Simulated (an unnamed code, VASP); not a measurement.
Two plane-wave programs on Zr3SiO8

INCAR

```
ALGO = Normal ; EDIFF = 1E-6
ENCUT = 600 ; GGA = PS
GGA_COMPAT = False ; ISIF = 2
ISMEAR = 0 ; LASPH = True
LCHARG = False ; LREAL = False
LWAVE = False ; NBANDS = 56
NELM = 120 ; PREC = Accurate
SIGMA = 0.1
```

The input KPOINTS:

```
k-points
0
Gamma
  4 4 4
```

POSCAR

```
Zr3SiO8
1.0
    5.1247400601      0.0000000000      0.0000000000
    0.0000000000      5.1815485682      0.0000000000
   -0.8814259939      0.0000000000      5.2341712210
Si Zr O
1 3 8
Direct
    0.2761357800      0.4580646800      0.7079073300
    0.7238642200      0.9580646800      0.7920926700
    0.7238642200      0.5419353200      0.2920926700
    0.2761357800      0.0419353200      0.2079073300
    0.4479978200      0.7425259500      0.9785779900
    0.5520021800      0.2425259500      0.5214220100
    0.5520021800      0.2574740500      0.0214220100
    0.4479978200      0.7574740500      0.4785779900
    0.0683607800      0.3307588800      0.3462527800
    0.9316392200      0.8307588800      0.1537472200
    0.9316392200      0.6692411200      0.6537472200
    0.0683607800      0.1692411200      0.8462527800
```

Input for the unnamed code:

```yaml
crystal:
  lattice:
    - [5.1247400601, 0.0, 0.0]
    - [0.0, 5.1815485682, 0.0]
    - [-0.8814259939, 0.0, 5.234171221]
  atoms:
    - { symbol: Si, position: [0.27613578, 0.45806468, 0.70790733] }
    - { symbol: Zr, position: [0.72386422, 0.95806468, 0.79209267] }
    - { symbol: Zr, position: [0.72386422, 0.54193532, 0.29209267] }
    - { symbol: Zr, position: [0.27613578, 0.04193532, 0.20790733] }
    - { symbol: O, position: [0.44799782, 0.74252595, 0.97857799] }
    - { symbol: O, position: [0.55200218, 0.24252595, 0.52142201] }
    - { symbol: O, position: [0.55200218, 0.25747405, 0.02142201] }
    - { symbol: O, position: [0.44799782, 0.75747405, 0.47857799] }
    - { symbol: O, position: [0.06836078, 0.33075888, 0.34625278] }
    - { symbol: O, position: [0.93163922, 0.83075888, 0.15374722] }
    - { symbol: O, position: [0.93163922, 0.66924112, 0.65374722] }
    - { symbol: O, position: [0.06836078, 0.16924112, 0.84625278] }
basis:
  ecutwfc: 420
kpoints:
  mp_grid: { grid: [4, 4, 4] }
hamiltonian:
  xc: pbesol
  pseudopotentials: { kind: paw, paw: { folder: soft_1 } }
scf:
  occupations: { method: gaussian, width: 0.1 }
output:
  forces: true
  stress: true
  eigenvalues: true
```

Alike in both runs: task single point; functional PBEsol; k mesh 4 × 4 × 4; occupations gaussian, width 0.1 eV; no spin polarisation.

```csv
,VASP,unnamed code
version,VASP 6.6.1,unnamed code
potentials or method,"VASP PAW PBE potentials, release 64 (Si, Zr_sv, O)","scalar-relativistic, plane waves, PAW"
plane-wave cutoff (eV),600,420
valence electrons in the cell,88,88
```

The unnamed code gave:

| Property | Result |
| --- | --- |
| gap on the k mesh at the Fermi level (eV) | 1.68 |
| least direct gap on the mesh (eV) | 1.76 |
| pressure (GPa) | -11.3 |
| traceless stress, the component that is largest in VASP (GPa) | -1.18 |
| rms of the force components (eV/Å) | 0.973 |

Problem. Estimate VASP's values.

Solution. gap on the k mesh at the Fermi level (eV): 1.67; least direct gap on the mesh (eV): 1.75; pressure (GPa): -11.1; traceless stress, the component that is largest in VASP (GPa): -1.19; rms of the force components (eV/Å): 0.978.

VASP's potentials were made for PBE, not for PBEsol, and the unnamed code warns of the same on its side. Atom by atom the forces differ by 0.012 eV/Å (rms over components).

Time and hardware:

- unnamed code: 6 s of wall time on 8 threads of an AMD EPYC 7R43 (Zen 3), started by `dft run input.yaml --threads 8 --pin off --max-ram 20480MiB --backend cpu --events-out ev --progress --plain --runs-dir out`.

Each run was timed once on a shared host, so it is rough. A time includes anything else that the run computed. The unnamed code was a development build. These times show the scale of the cost.
